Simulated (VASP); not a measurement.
# BaS (Fm-3m) in VASP: electric field gradients with r2SCAN

Aim: the electric field gradients of BaS with r2SCAN.

All numbers are computed with VASP 6.6.1; they aren't measurements. Logs are shortened: lines on timing, memory, paths and dates and some standing lists are left out, and cuts for length are marked.

## Step 1: The cell of the first run

Symmetry: Fm-3m, No. 225, cubic system. Conventional cell: a = 6.578 Å, b = 6.578 Å, c = 6.578 Å, α = 90.00°, β = 90.00°, γ = 90.00°. Ba (site symmetry m-3m) has 6 S at 3.29 Å within 4.3 Å. S (site symmetry m-3m) has 6 Ba at 3.29 Å within 4.3 Å.

## Step 2: Electric field gradients, r2SCAN (35.58 Å³/atom)

POSCAR reads:

```
BaS
1.0
    0.0000000000      3.2889402211      3.2889402211
    3.2889402211      0.0000000000      3.2889402211
    3.2889402211      3.2889402211      0.0000000000
Ba S
1 1
Direct
    0.0000000000      0.0000000000      0.0000000000
    0.5000000000      0.5000000000      0.5000000000
```

INCAR.step1 reads:

```
PREC = Accurate
ENCUT = 440
ISMEAR = -1
SIGMA = 0.02
LREAL = F
LASPH = T
NELM = 120
NBANDS = 15
GGA = PE
ALGO = Normal
EDIFF = 1E-5
LWAVE = T
LCHARG = F
GGA_COMPAT = F
```

INCAR.step2 reads:

```
PREC = Accurate
ENCUT = 440
EDIFF = 1E-8
ISMEAR = -1
SIGMA = 0.02
LREAL = F
LASPH = T
NELM = 120
ALGO = Normal
ISIF = 2
LWAVE = F
LCHARG = F
METAGGA = R2SCAN
LMIXTAU = T
LEFG = T
NBANDS = 15
ISTART = 1
GGA_COMPAT = F
```

KPOINTS reads:

```
Automatic mesh
0
Gamma
  7 7 7
```

Potentials or basis: VASP PAW PBE potentials, release 64 (Ba_sv, S).

On the command line:

```
cat potpaw_PBE.64/Ba_sv/POTCAR potpaw_PBE.64/S/POTCAR > POTCAR
cp INCAR.step1 INCAR
mpirun -np 1 vasp_std > vasp.out
cp INCAR.step2 INCAR
mpirun -np 1 vasp_std > vasp.out
```

OUTCAR:

```text
PREC = Accurate
   ENCUT = 440
   EDIFF = 1E-8
   ISMEAR = -1
   LREAL = F
   LASPH = T
   NELM = 120
   ISIF = 2
   METAGGA = R2SCAN
   ISTART = 1

 ion  position               nearest neighbor table
   1  0.000  0.000  0.000-   2 3.29   2 3.29   2 3.29   2 3.29   2 3.29   2 3.29
   2  0.500  0.500  0.500-   1 3.29   1 3.29   1 3.29   1 3.29   1 3.29   1 3.29

  LATTYP: Found a face centered cubic cell.
 ALAT       =     6.5778804422

  Lattice vectors:

 A1 = (   0.0000000000,   3.2889402211,   3.2889402211)
 A2 = (   3.2889402211,   0.0000000000,   3.2889402211)
 A3 = (   3.2889402211,   3.2889402211,   0.0000000000)

Analysis of symmetry for initial positions (statically):
=====================================================================
 Subroutine PRICEL returns:
 Original cell was already a primitive cell.

 Routine SETGRP: Setting up the symmetry group for a
 face centered cubic supercell.

 Subroutine GETGRP returns: Found 48 space group operations
 (whereof 48 operations were pure point group operations)
 out of a pool of 48 trial point group operations.

The static configuration has the point symmetry O_h .

Analysis of symmetry for dynamics (positions and initial velocities):
=====================================================================
 Subroutine PRICEL returns:
 Original cell was already a primitive cell.

 Routine SETGRP: Setting up the symmetry group for a
 face centered cubic supercell.

 Subroutine GETGRP returns: Found 48 space group operations
 (whereof 48 operations were pure point group operations)
 out of a pool of 48 trial point group operations.

The dynamic configuration has the point symmetry O_h .

 Subroutine INISYM returns: Found 48 space group operations
 (whereof 48 operations are pure point group operations),
 and found     1 'primitive' translations

----------------------------------------------------------------------------------------

                                     Primitive cell

  volume of cell :      71.1538

  direct lattice vectors                    reciprocal lattice vectors
     0.000000000  3.288940221  3.288940221    -0.152024654  0.152024654  0.152024654
     3.288940221  0.000000000  3.288940221     0.152024654 -0.152024654  0.152024654
     3.288940221  3.288940221  0.000000000     0.152024654  0.152024654 -0.152024654

  length of vectors
[... 130 lines left out ...]

 k-point     1 :       0.0000    0.0000    0.0000
  band No.  band energies     occupation
      1     -26.3257      2.00000
      2     -10.9648      2.00000
      3     -10.9648      2.00000
      4     -10.9648      2.00000
      5      -9.8794      2.00000
      6       0.7871      2.00000
      7       0.7871      2.00000
      8       0.7871      2.00000
      9       4.5656      0.00000
     10       5.0645      0.00000
     11       5.0645      0.00000
     12       5.0645      0.00000
     13       6.0160      0.00000
     14       6.0160      0.00000
[... 329 lines left out ...]
      2     -11.4137      2.00000
      3     -11.2237      2.00000
      4     -11.1169      2.00000
      5      -9.3764      2.00000
      6      -0.2231      2.00000
      7       0.2163      2.00000
      8       0.2329      2.00000
      9       5.0663      0.00000
     10       5.9234      0.00000
     11       7.3783      0.00000
     12       8.1237      0.00000
     13       8.1324      0.00000
     14      10.0098      0.00000
     15      10.9945      0.00000

------------------------ aborting loop because EDIFF is reached ----------------------------------------

  FORCE on cell =-STRESS in cart. coord.  units (eV):
  Direction    XX          YY          ZZ          XY          YZ          ZX
  --------------------------------------------------------------------------------------
  -------------------------------------------------------------------------------------
  Total       -1.0082009     -1.0082009     -1.0082009      0.0000000      0.0000000      0.0000000
  in kB      -22.7017695    -22.7017695    -22.7017695      0.0000000      0.0000000      0.0000000
  external PRESSURE =     -22.7017695 kB  Pullay stress =       0.0000000 kB

 VOLUME and BASIS-vectors are now :
 -----------------------------------------------------------------------------
  energy-cutoff  :      440.00
  volume of cell :       71.15
      direct lattice vectors                 reciprocal lattice vectors
     0.000000000  3.288940221  3.288940221    -0.152024654  0.152024654  0.152024654
     3.288940221  0.000000000  3.288940221     0.152024654 -0.152024654  0.152024654
     3.288940221  3.288940221  0.000000000     0.152024654  0.152024654 -0.152024654

 POSITION                                       TOTAL-FORCE (eV/Angst)
 -----------------------------------------------------------------------------------
      0.00000      0.00000      0.00000         0.000000      0.000000     -0.000000
      3.28894      3.28894      3.28894         0.000000      0.000000      0.000000
 -----------------------------------------------------------------------------------
    total drift:                                0.000000     -0.000000     -0.000000

  FREE ENERGIE OF THE ION-ELECTRON SYSTEM (eV)
  ---------------------------------------------------
  free  energy   TOTEN  =       -39.1771631582 eV

  energy  without entropy=      -39.1771631582  energy(sigma->0) =      -39.17716316

 Electric field gradients (V/A^2)
---------------------------------------------------------------------
 ion       V_xx      V_yy      V_zz      V_xy      V_xz      V_yz
---------------------------------------------------------------------
   1       0.000     0.000     0.000    -0.000    -0.000    -0.000
   2      -0.000     0.000     0.000     0.000     0.000     0.000
---------------------------------------------------------------------

 Electric field gradients after diagonalization (V/A^2)
 (convention: |V_zz| > |V_xx| > |V_yy|)
----------------------------------------------------------------------
 ion       V_xx      V_yy      V_zz     asymmetry (V_yy - V_xx)/ V_zz
----------------------------------------------------------------------
   1       0.000     0.000    -0.001       0.000
   2      -0.000    -0.000     0.001       0.000
----------------------------------------------------------------------

           NMR quadrupolar parameters

 Cq : quadrupolar parameter    Cq=e*Q*V_zz/h
 eta: asymmetry parameters     (V_yy - V_xx)/ V_zz
 Q  : nuclear electric quadrupole moment in mb (millibarn)
----------------------------------------------------------------------
 ion       Cq(MHz)       eta       Q (mb)
----------------------------------------------------------------------
   1      -0.000       0.000       1.000
   2       0.000       0.000       1.000
----------------------------------------------------------------------
```

OUTCAR.step1:

```text
PREC = Accurate
   ENCUT = 440
   ISMEAR = -1
   LREAL = F
   LASPH = T
   NELM = 120
[... 571 lines left out ...]
 -----------------------------------------------------------------------------------
      0.00000      0.00000      0.00000         0.000000      0.000000      0.000000
      3.28894      3.28894      3.28894        -0.000000     -0.000000     -0.000000
 -----------------------------------------------------------------------------------
    total drift:                                0.000000     -0.000000     -0.000000

  FREE ENERGIE OF THE ION-ELECTRON SYSTEM (eV)
  ---------------------------------------------------
  free  energy   TOTEN  =       -10.1680485555 eV

  energy  without entropy=      -10.1680485555  energy(sigma->0) =      -10.16804856
```

OSZICAR.step1:

```text
N       E                     dE             d eps       ncg     rms          rms(c)
DAV:   1     0.745096597345E+02    0.74510E+02   -0.61264E+03   600   0.808E+02
DAV:   2    -0.608463696437E+01   -0.80594E+02   -0.73138E+02   810   0.151E+02
DAV:   3    -0.105988839135E+02   -0.45142E+01   -0.44826E+01   830   0.390E+01
DAV:   4    -0.106845624797E+02   -0.85679E-01   -0.85667E-01   793   0.549E+00
DAV:   5    -0.106871346149E+02   -0.25721E-02   -0.25721E-02   837   0.794E-01    0.436E+00
DAV:   6    -0.101461156787E+02    0.54102E+00   -0.75189E-01   705   0.513E+00    0.292E+00
DAV:   7    -0.101509765818E+02   -0.48609E-02   -0.19233E-01   741   0.236E+00    0.205E+00
DAV:   8    -0.101655949159E+02   -0.14618E-01   -0.24836E-02   677   0.105E+00    0.201E-01
DAV:   9    -0.101669537065E+02   -0.13588E-02   -0.36571E-03   754   0.427E-01    0.213E-01
DAV:  10    -0.101678927215E+02   -0.93901E-03   -0.10734E-03   656   0.189E-01    0.532E-02
DAV:  11    -0.101680430466E+02   -0.15033E-03   -0.18018E-04   698   0.751E-02    0.195E-02
DAV:  12    -0.101680485555E+02   -0.55090E-05   -0.10331E-05   679   0.205E-02
   1 F= -.10168049E+02 E0= -.10168049E+02  d E =-.290659E-11
```

Run time: 2.4 min. Hardware: 1 thread of Intel Xeon 8259CL, shared host; peak memory 0.19 GiB.

Results:

```
Free energy                             : -39.1772 eV
Pressure                                : -2.3 GPa
Band gap on the k mesh                  : 2.65 eV (least direct gap 2.83 eV)
Largest electric field gradient by atom : under 0.05 V/Å² on every atom
```

Caveat: the PAW data sets were made with another functional, which shifts forces and pressure a little; spin-orbit coupling is left out, which moves the levels of the heavy elements; an odd mesh through Γ misses points on the zone boundary, where band edges can lie.
